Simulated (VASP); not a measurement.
# InPd in VASP: further runs

The runs below take InPd through single point, relaxation of cell and atoms, with PBE, PBEsol-based screened hybrid with 25 % exact exchange, PBEsol-based global hybrid with 25 % exact exchange.

Program: VASP 6.6.1. These are calculated values, not measurements. Logs are shortened: lines on timing, memory, paths and dates and some standing lists are left out, and cuts for length are marked.

**1. The cell of the first run**

Symmetry: Cmmm, No. 65, orthorhombic system. Conventional cell: a = 4.604 Å, b = 4.650 Å, c = 3.272 Å, α = 90.00°, β = 90.00°, γ = 90.00°. Within 3.7 Å of In (site symmetry mmm) lie 8 Pd at 2.82 to 2.84 Å and 6 In at 3.27 Å. Pd (site symmetry mmm) has 8 In at 2.82 to 2.84 Å and 6 Pd at 3.27 Å within 3.7 Å.

**2. Single point, PBE**

The input, INCAR:

```
PREC     = Accurate       # precision mode
ENCUT    = 500            # plane-wave cutoff, eV
EDIFF    = 1E-6           # SCF threshold, eV
ISMEAR   = -1             # smearing method
SIGMA    = 0.05           # smearing width, eV
LREAL    = F              # projectors in reciprocal space
LASPH    = T              # aspherical terms in the spheres
NELM     = 120            # most SCF steps
ALGO     = Normal         # electronic algorithm
ISIF     = 2              # what is computed and relaxed
LWAVE    = F              # write WAVECAR
LCHARG   = F              # write CHGCAR
GGA      = PE             # functional
NBANDS   = 18             # bands
GGA_COMPAT= F
```

The input, KPOINTS:

```
regular mesh
0
Gamma
  7 7 7
```

The input, POSCAR:

```
InPd
1.0
    3.2718847800      0.0163594239      0.0000000000
    0.0163594239      3.2718847800      0.0000000000
    0.0000000000      0.0000000000      3.2718847800
In Pd
1 1
Direct
    0.0000000000      0.0000000000      0.0000000000
    0.5000000000      0.5000000000      0.5000000000
```

Potentials or basis: VASP PAW PBE potentials, release 64 (In_d, Pd).

Run with:

```sh
$ cat potpaw_PBE.64/In_d/POTCAR potpaw_PBE.64/Pd/POTCAR > POTCAR
$ mpirun -np 1 vasp_std > vasp.out
```

OUTCAR:

```text
PREC = Accurate
   ENCUT = 500
   EDIFF = 1E-6
   ISMEAR = -1
   LREAL = F
   LASPH = T
   NELM = 120
   ISIF = 2
   GGA = PE

 ion  position               nearest neighbor table
   1  0.000  0.000  0.000-   2 2.82   2 2.82   2 2.82   2 2.82   2 2.84   2 2.84   2 2.84   2 2.84

   2  0.500  0.500  0.500-   1 2.82   1 2.82   1 2.82   1 2.82   1 2.84   1 2.84   1 2.84   1 2.84

  LATTYP: Found a base centered orthorhombic cell.
 ALAT       =     4.6040081112
 B/A-ratio  =     1.0100502513
 C/A-ratio  =     0.7106600816

  Lattice vectors:

 A1 = (  -0.0163594239,  -3.2718847800,   0.0000000000)
 A2 = (   3.2718847800,   0.0163594239,   0.0000000000)
 A3 = (   0.0000000000,   0.0000000000,   3.2718847800)

Analysis of symmetry for initial positions (statically):
=====================================================================
 Subroutine PRICEL returns:
 Original cell was already a primitive cell.

 Routine SETGRP: Setting up the symmetry group for a
 base centered orthorhombic supercell.

 Subroutine GETGRP returns: Found  8 space group operations
 (whereof  8 operations were pure point group operations)
 out of a pool of  8 trial point group operations.

The static configuration has the point symmetry D_2h.

Analysis of symmetry for dynamics (positions and initial velocities):
=====================================================================
 Subroutine PRICEL returns:
 Original cell was already a primitive cell.

 Routine SETGRP: Setting up the symmetry group for a
 base centered orthorhombic supercell.

 Subroutine GETGRP returns: Found  8 space group operations
 (whereof  8 operations were pure point group operations)
 out of a pool of  8 trial point group operations.

The dynamic configuration has the point symmetry D_2h.

 Subroutine INISYM returns: Found  8 space group operations
 (whereof  8 operations are pure point group operations),
 and found     1 'primitive' translations

----------------------------------------------------------------------------------------

                                     Primitive cell

  volume of cell :      35.0254

  direct lattice vectors                    reciprocal lattice vectors
     3.271884780  0.016359424  0.000000000     0.305641876 -0.001528209  0.000000000
     0.016359424  3.271884780  0.000000000    -0.001528209  0.305641876  0.000000000
     0.000000000  0.000000000  3.271884780     0.000000000  0.000000000  0.305634234

  length of vectors
     3.271925678  3.271925678  3.271884780     0.305645696  0.305645696  0.305634234

  position of ions in fractional coordinates (direct lattice)
     0.000000000  0.000000000  0.000000000
     0.500000000  0.500000000  0.500000000

  ion indices of the primitive-cell ions
   primitive index   ion index
                 1           1
                 2           2

----------------------------------------------------------------------------------------

 KPOINTS: regular mesh

Automatic generation of k-mesh.
 Grid dimensions read from file:
 generate k-points for:    7    7    7

 Generating k-lattice:

  Cartesian coordinates                     Fractional coordinates (reciprocal lattice)
     0.043663125 -0.000218316  0.000000000     0.142857143  0.000000000  0.000000000
    -0.000218316  0.043663125  0.000000000     0.000000000  0.142857143  0.000000000
     0.000000000  0.000000000  0.043662033     0.000000000  0.000000000  0.142857143

  Length of vectors
     0.043663671  0.043663671  0.043662033

  Shift w.r.t. Gamma in fractional coordinates (k-lattice)
     0.000000000  0.000000000  0.000000000

 Subroutine IBZKPT returns following result:
 ===========================================

 Found     64 irreducible k-points:

 Following reciprocal coordinates:
            Coordinates               Weight
  0.000000  0.000000  0.000000      1.000000
  0.142857 -0.000000  0.000000      4.000000
  0.285714 -0.000000  0.000000      4.000000
  0.428571 -0.000000  0.000000      4.000000
  0.142857  0.142857  0.000000      2.000000
  0.285714  0.142857  0.000000      4.000000
[... 16 lines left out ...]
  0.428571  0.142857  0.142857      8.000000
 -0.428571  0.142857  0.142857      8.000000
 [... further k-points ...]
   k-points           NKPTS =     64   k-points in BZ     NKDIM =     64   number of bands    NBANDS=     18
   number of dos      NEDOS =    301   number of ions     NIONS =      2
   total plane-waves  NPLWV =  13824
   dimension x,y,z NGX =    24 NGY =   24 NGZ =   24
   dimension x,y,z NGXF=    48 NGYF=   48 NGZF=   48
   ions per type =               1   1
   NGX,Y,Z   is equivalent  to a cutoff of  12.19, 12.19, 12.19 a.u.
   NGXF,Y,Z  is equivalent  to a cutoff of  24.39, 24.39, 24.39 a.u.
 SYSTEM =  unknown system
   PREC   = accura    normal or accurate (medium, high low for compatibility)
   ISTART =      0    job   : 0-new  1-cont  2-samecut
   ICHARG =      2    charge: 1-file 2-atom 10-const
[... 23 lines left out ...]
   IALGO  =     38    algorithm
   IMIX   =      4    mixing-type and parameters
     AMIX     =   0.40;   BMIX     =  1.00
     AMIX_MAG =   1.60;   BMIX_MAG =  1.00
  volume/ion in A,a.u.               =      17.51       118.18
  Fermi-wavevector in a.u.,A,eV,Ry     =   1.422950  2.688986 27.548907  2.024788
  Thomas-Fermi vector in A             =   2.543600
   LORBIT       =      0    0 simple, 1 ext, 2 COOP (PROOUT), +10 PAW based schemes
   GGA     = PE    functional components
   LHFCALC =     F    Hartree Fock is set to
   AEXX    =    0.0000 exact exchange contribution
   IVDW    =     0    specifies the selected vdW correction
   LEPSILON=     F    determine dielectric tensor
   LRPA    =     F    only Hartree local field effects (RPA)
 non-spin polarized calculation
  energy-cutoff  :      500.00
  volume of cell :       35.03
 maximum number of plane-waves:       905
   NGX = 11   NGY = 11   NGZ = 11

 number of electron      22.9999996 magnetization

 Free energy of the ion-electron system (eV)
  ---------------------------------------------------
  ext. energy  EPLUGINS =         0.00000000
  ---------------------------------------------------
  free energy    TOTEN  =        -8.75008718 eV

  energy without entropy =       -8.74291289  energy(sigma->0) =       -8.74650004

 E-fermi :  10.7007     XC(G=0): -12.2305

 val. band max:       10.6671993694   @ k =   0.4286   0.4286   0.4286
 cond. band min:      10.7227897076   @ k =  -0.4286   0.4286   0.4286
 fundamental gap:      0.0555903383
 Fermi energy:        10.7007442977

 k-point     1 :       0.0000    0.0000    0.0000
  band No.  band energies     occupation
      1      -4.4562      2.00000
      2      -4.4560      2.00000
      3      -4.0513      2.00000
      4      -4.0472      2.00000
      5      -4.0431      2.00000
      6       0.4332      2.00000
[... 10 lines left out ...]
     17      21.0729      0.00000
     18      26.4753      0.00000

 k-point     2 :       0.1429   -0.0000    0.0000
  band No.  band energies     occupation
      1      -4.4453      2.00000
      2      -4.3897      2.00000
      3      -4.0678      2.00000
      4      -4.0673      2.00000
      5      -4.0407      2.00000
      6       0.7571      2.00000
[... 10 lines left out ...]
     17      23.0107      0.00000
     18      25.8357      0.00000

 k-point     3 :       0.2857   -0.0000    0.0000
  band No.  band energies     occupation
      1      -4.4207      2.00000
      2      -4.2417      2.00000
      3      -4.1124      2.00000
      4      -4.1122      2.00000
      5      -4.0275      2.00000
      6       1.7176      2.00000
[... 10 lines left out ...]
     17      24.7427      0.00000
     18      24.8517      0.00000

 k-point     4 :       0.4286   -0.0000    0.0000
  band No.  band energies     occupation
      1      -4.4009      2.00000
      2      -4.1482      2.00000
      3      -4.1480      2.00000
      4      -4.1235      2.00000
      5      -4.0166      2.00000
      6       3.2362      2.00000
[... 375 lines left out ...]
      4      -4.1436      2.00000
      5      -4.0841      2.00000
      6       2.2729      2.00000
[... 10 lines left out ...]
     17      23.6496      0.00000
     18      23.7419      0.00000

 k-point    23 :       0.4286    0.1429    0.1429
  band No.  band energies     occupation
      1      -4.3079      2.00000
      2      -4.2138      2.00000
      3      -4.1822      2.00000
      4      -4.0808      2.00000
      5      -4.0670      2.00000
      6       3.6014      2.00000
[... 10 lines left out ...]
     17      23.7840      0.00000
     18      24.0138      0.00000

 k-point    24 :      -0.4286    0.1429    0.1429
  band No.  band energies     occupation
      1      -4.3077      2.00000
      2      -4.2127      2.00000
      3      -4.1817      2.00000
      4      -4.0807      2.00000
      5      -4.0670      2.00000
      6       3.6282      2.00000
[... 10 lines left out ...]
     17      23.8493      0.00000
     18      24.0573      0.00000

 [... further k-points ...]

------------------------ aborting loop because EDIFF is reached ----------------------------------------

  FORCE on cell =-STRESS in cart. coord.  units (eV):
  Direction    XX          YY          ZZ          XY          YZ          ZX
  --------------------------------------------------------------------------------------
  -------------------------------------------------------------------------------------
  Total        0.8757912      0.8757912      0.8725746     -0.0903143      0.0000000      0.0000000
  in kB       40.0615726     40.0615726     39.9144346     -4.1312754      0.0000000      0.0000000
  external PRESSURE =      40.0125266 kB  Pullay stress =       0.0000000 kB

 VOLUME and BASIS-vectors are now :
 -----------------------------------------------------------------------------
  energy-cutoff  :      500.00
  volume of cell :       35.03
      direct lattice vectors                 reciprocal lattice vectors
     3.271884780  0.016359424  0.000000000     0.305641876 -0.001528209  0.000000000
     0.016359424  3.271884780  0.000000000    -0.001528209  0.305641876  0.000000000
     0.000000000  0.000000000  3.271884780     0.000000000  0.000000000  0.305634234

 POSITION                                       TOTAL-FORCE (eV/Angst)
 -----------------------------------------------------------------------------------
      0.00000      0.00000      0.00000         0.000000      0.000000      0.000000
      1.64412      1.64412      1.63594        -0.000000      0.000000      0.000000
 -----------------------------------------------------------------------------------
    total drift:                                0.000000      0.000000     -0.000000

  FREE ENERGIE OF THE ION-ELECTRON SYSTEM (eV)
  ---------------------------------------------------
  free  energy   TOTEN  =        -8.7500871830 eV

  energy  without entropy=       -8.7429128944  energy(sigma->0) =       -8.74650004
```

Run time: 33 s. Hardware: 1 thread of Intel Xeon 8259CL, shared host; peak memory 0.17 GiB.

Results:

* Free energy: -8.7501 eV
* Pressure: 4.0 GPa
* Band gap on the k mesh: zero (an odd number of electrons rules out a gap without spin polarisation)

Levels at points of the mesh, in eV from the Fermi level:
```csv
k point,band 8,band 9,band 10,band 11,band 12,band 13,band 14,band 15
"(0.00, 0.00, 0.00)",-4.03,-2.50,-2.49,-2.48,4.00,4.02,4.04,9.23
```

Caveat: the cell stands under pressure; spin-orbit coupling is left out, which moves the levels of the heavy elements.

**3. Single point, PBE**

The input, INCAR:

```
  ALGO = Normal
  EDIFF = 1E-6
  ENCUT = 500
  GGA = PE
  GGA_COMPAT = False
  ISIF = 2
  ISMEAR = -1
  LASPH = True
  LCHARG = False
  LREAL = False
  LWAVE = False
  NBANDS = 18
  NELM = 120
  PREC = Accurate
  SIGMA = 0.05
```

The input, KPOINTS:

```
k-points
0
Gamma
  7 7 7
```

The input, POSCAR:

```
InPd
1.0
    3.2718847800      0.0327188478      0.0000000000
    0.0327188478      3.2718847800      0.0000000000
    0.0000000000      0.0000000000      3.2718847800
In Pd
1 1
Direct
    0.0000000000      0.0000000000      0.0000000000
    0.5000000000      0.5000000000      0.5000000000
```

Potentials or basis: VASP PAW PBE potentials, release 64 (In_d, Pd).

Run with:

```sh
$ cat potpaw_PBE.64/In_d/POTCAR potpaw_PBE.64/Pd/POTCAR > POTCAR
$ mpirun -np 1 vasp_std > vasp.out
```

Wall time 37 s (1 thread of Intel Xeon 8259CL, shared host); peak memory 0.16 GiB.

The run converged. Its results:

| Quantity | Value |
| --- | --- |
| Free energy | -8.7486 eV |
| Pressure | 4.0 GPa |
| Band gap on the k mesh | zero (an odd number of electrons rules out a gap without spin polarisation) |

Stress tensor (GPa, compression positive):
```
 4.05 -0.89  0.00
-0.89  4.05  0.00
 0.00  0.00  4.00
```

Levels at points of the mesh, in eV from the Fermi level:
| k point | band 7 | band 8 | band 9 | band 10 | band 11 | band 12 | band 13 | band 14 | band 15 | band 16 |
| --- | --- | --- | --- | --- | --- | --- | --- | --- | --- | --- |
| (0.00, 0.00, 0.00) | -4.02 | -4.02 | -2.49 | -2.48 | -2.47 | 3.99 | 4.03 | 4.07 | 9.24 | 10.38 |

Caveat: the cell stands under pressure; spin-orbit coupling is left out, which moves the levels of the heavy elements.

**4. Relaxation of cell and atoms, PBEsol-based screened hybrid with 25 % exact exchange**

The input, POSCAR:

```
InPd
1.0
    3.2718847800      0.0000000000      0.0000000000
    0.0000000000      3.2718847800      0.0000000000
    0.0000000000      0.0000000000      3.2718847800
In Pd
1 1
Direct
    0.0000000000      0.0000000000      0.0000000000
    0.5000000000      0.5000000000      0.5000000000
```

The input, INCAR.step1:

```
SYSTEM = InPd
PREC = Accurate
ENCUT = 600
EDIFF = 1E-5
ISMEAR = -1
SIGMA = 0.05
LREAL = .FALSE.
LASPH = .TRUE.
NELM = 80
ALGO = Normal
LWAVE = .TRUE.
LCHARG = .FALSE.
GGA = PE
NBANDS = 18
```

The input, INCAR.step2:

```
SYSTEM = InPd
PREC = Accurate
ENCUT = 600
EDIFF = 1E-7
ISMEAR = -1
SIGMA = 0.05
LREAL = .FALSE.
LASPH = .TRUE.
NELM = 80
ALGO = Normal
ISIF = 3
LWAVE = .FALSE.
LCHARG = .FALSE.
GGA = PS
LHFCALC = .TRUE.
AEXX = 0.25
HFSCREEN = 0.207
PRECFOCK = Normal
IBRION = 2
NSW = 60
EDIFFG = -0.01
ISTART = 1
```

The input, KPOINTS:

```
Automatic mesh
0
G
  4 4 4
  0 0 0
```

Run with:

```sh
$ cat potpaw_PBE.64/In_d/POTCAR potpaw_PBE.64/Pd/POTCAR > POTCAR
$ cp INCAR.step1 INCAR
$ mpirun -np 1 vasp_std > vasp.out
$ cp INCAR.step2 INCAR
$ mpirun -np 1 vasp_std > vasp.out
```

Run time: 40 min. Hardware: 1 thread of Intel Xeon Platinum 8259CL at 2.50GHz (Skylake/Cascade Lake), shared host; peak memory 0.27 GiB.

Results (log left out):

```
Free energy                           : -11.2310 eV
Relaxed volume                        : 16.91 Å³/atom
Relaxed cell                          : a = 3.234 Å, b = 3.234 Å, c = 3.234 Å, α = 90.00°, β = 90.00°, γ = 90.00°
Space group after relaxing (to 0.1 Å) : Pm-3m (No. 221)
Energy gained by relaxing             : 9.4 meV/atom
Ionic steps                           : 3
Pressure after relaxing               : 0.0 GPa
Band gap on the k mesh                : zero (an odd number of electrons rules out a gap without spin polarisation)
```

The path:
| step | energy change (eV) | largest force (eV/Å) | pressure (GPa) | volume (Å³) |
| --- | --- | --- | --- | --- |
| 1 | 0.0000 | 0.0000 | -4.76 | 35.03 |
| 2 | 0.0096 | 0.0000 | 6.93 | 32.45 |
| 3 | -0.0187 | 0.0000 | -0.03 | 33.83 |

Final structure:
```
CELL_PARAMETERS angstrom
3.23419 0.00000 0.00000
0.00000 3.23419 0.00000
0.00000 0.00000 3.23419
ATOMIC_POSITIONS crystal
In 0.00000 0.00000 0.00000
Pd 0.50000 0.50000 0.50000
```

Levels at points of the mesh, in eV from the Fermi level:
```tsv
k point	band 7	band 8	band 9	band 10	band 11	band 12	band 13	band 14	band 15
(0.00, 0.00, 0.00)	-5.24	-5.24	-3.36	-3.36	-3.36	4.62	4.62	4.62	10.90
(0.50, 0.00, 0.00)	-7.35	-5.23	-4.51	-4.51	-3.46	-1.86	10.46	10.60	10.60
(0.50, 0.50, 0.00)	-4.82	-3.84	-3.84	-3.06	-3.06	-2.77	1.72	2.87	10.39
(0.50, 0.50, 0.50)	-6.31	-6.31	-2.72	-2.72	0.31	3.95	3.95	3.95	4.75
```

Caveat: the k points lie up to 0.49 Å⁻¹ apart in the final cell, too coarse for converged energies and pressures of a metal; the PAW data sets were made with another functional, which shifts forces and pressure a little; spin-orbit coupling is left out, which moves the levels of the heavy elements.

**5. Relaxation of cell and atoms, PBEsol-based global hybrid with 25 % exact exchange**

POSCAR is that of step 4.

The input, INCAR.step1:

```
PREC = Accurate ; ENCUT = 600
EDIFF = 1E-5 ; ISMEAR = -1
SIGMA = 0.05 ; LREAL = F
LASPH = T ; NELM = 100
ALGO = Normal ; LWAVE = T
LCHARG = F ; GGA = PE
NBANDS = 18
```

The input, INCAR.step2:

```
PREC = Accurate ; ENCUT = 600
EDIFF = 1E-6 ; ISMEAR = -1
SIGMA = 0.05 ; LREAL = F
LASPH = T ; NELM = 100
ALGO = Normal ; ISIF = 3
LWAVE = F ; LCHARG = F
GGA = PS ; LHFCALC = T
AEXX = 0.25 ; PRECFOCK = Normal
IBRION = 2 ; NSW = 60
EDIFFG = -0.01 ; ISTART = 1
```

The input, KPOINTS:

```
regular mesh
0
Gamma
  4 4 4
```

Run with:

```sh
$ cat potpaw_PBE.64/In_d/POTCAR potpaw_PBE.64/Pd/POTCAR > POTCAR
$ cp INCAR.step1 INCAR
$ mpirun -np 1 vasp_std > vasp.out
$ cp INCAR.step2 INCAR
$ mpirun -np 1 vasp_std > vasp.out
```

Wall time 50 min (1 thread of Oxide Virtual Turin-like, shared host); peak memory 0.15 GiB.

The run converged. Its results:

- Free energy: -12.1795 eV
- Relaxed volume: 16.86 Å³/atom
- Relaxed cell: a = 3.231 Å, b = 3.231 Å, c = 3.231 Å, α = 90.00°, β = 90.00°, γ = 90.00°
- Space group after relaxing (to 0.1 Å): Pm-3m (No. 221)
- Energy gained by relaxing: 11.5 meV/atom
- Ionic steps: 3
- Pressure after relaxing: 0.0 GPa
- Band gap on the k mesh: zero (an odd number of electrons rules out a gap without spin polarisation)

Step by step:
```tsv
step	energy change (eV)	largest force (eV/Å)	pressure (GPa)	volume (Å³)
1	0.0000	0.0000	-5.33	35.03
2	0.0145	0.0000	8.10	32.16
3	-0.0229	0.0000	0.00	33.72
```

Final structure:
```
In Pd
1.0
     3.23064    0.00000    0.00000
     0.00000    3.23064    0.00000
     0.00000    0.00000    3.23064
In Pd
1 1
Direct
  0.00000 0.00000 0.00000
  0.50000 0.50000 0.50000
```

Levels at points of the mesh, in eV from the Fermi level:
```tsv
k point	band 9	band 10	band 11	band 12	band 13	band 14
(0.00, 0.00, 0.00)	-3.71	-3.71	-3.71	5.07	5.08	5.08
(0.50, 0.00, 0.00)	-4.88	-4.88	-3.82	-2.18	10.91	11.09
(0.50, 0.50, 0.00)	-4.19	-3.43	-3.38	-3.12	2.18	3.31
(0.50, 0.50, 0.50)	-3.06	-3.06	0.77	4.32	4.35	4.39
```

Caveat: the k points lie up to 0.49 Å⁻¹ apart in the final cell, too coarse for converged energies and pressures of a metal; the PAW data sets were made with another functional, which shifts forces and pressure a little; spin-orbit coupling is left out, which moves the levels of the heavy elements.

**6. The runs side by side**

```csv
task,level,cell,k mesh,cutoff (eV),grid for exact exchange (PRECFOCK),share of exact exchange,screening parameter,gap on the mesh (eV),pressure (GPa),relaxed volume (Å³/atom)
single point,PBE,"a = 3.272 Å, angles 90.0, 90.0, 89.4°, 2 atoms",7 × 7 × 7,500,-,-,-,none,4.0,-
single point,PBE,"a = 3.272 Å, angles 90.0, 90.0, 88.9°, 2 atoms",7 × 7 × 7,500,-,-,-,none,4.0,-
relaxation of cell and atoms,PBEsol-based screened hybrid with 25 % exact exchange,"relaxed from a = 3.272 Å, 2 atoms",4 × 4 × 4,600,Normal,0.25,0.207 1/Å,none,0.0,16.91
relaxation of cell and atoms,PBEsol-based global hybrid with 25 % exact exchange,"relaxed from a = 3.272 Å, 2 atoms",4 × 4 × 4,600,Normal,0.25,-,none,0.0,16.86
```

Alike in all rows: potentials or basis VASP PAW PBE potentials, release 64 (In_d, Pd); no spin polarisation; smearing fermi-dirac 0.05 eV.

Caveats: some runs use coarse meshes; spin-orbit coupling is left out, which moves the levels of the heavy elements; the cell stands under pressure (at least some runs); the PAW data sets were made with another functional, which shifts forces and pressure a little (at least some runs).

Absolute energies hang on the potentials; compare differences alone.

The gap in the log of VASP goes by the Fermi energy; the results here count the filled bands.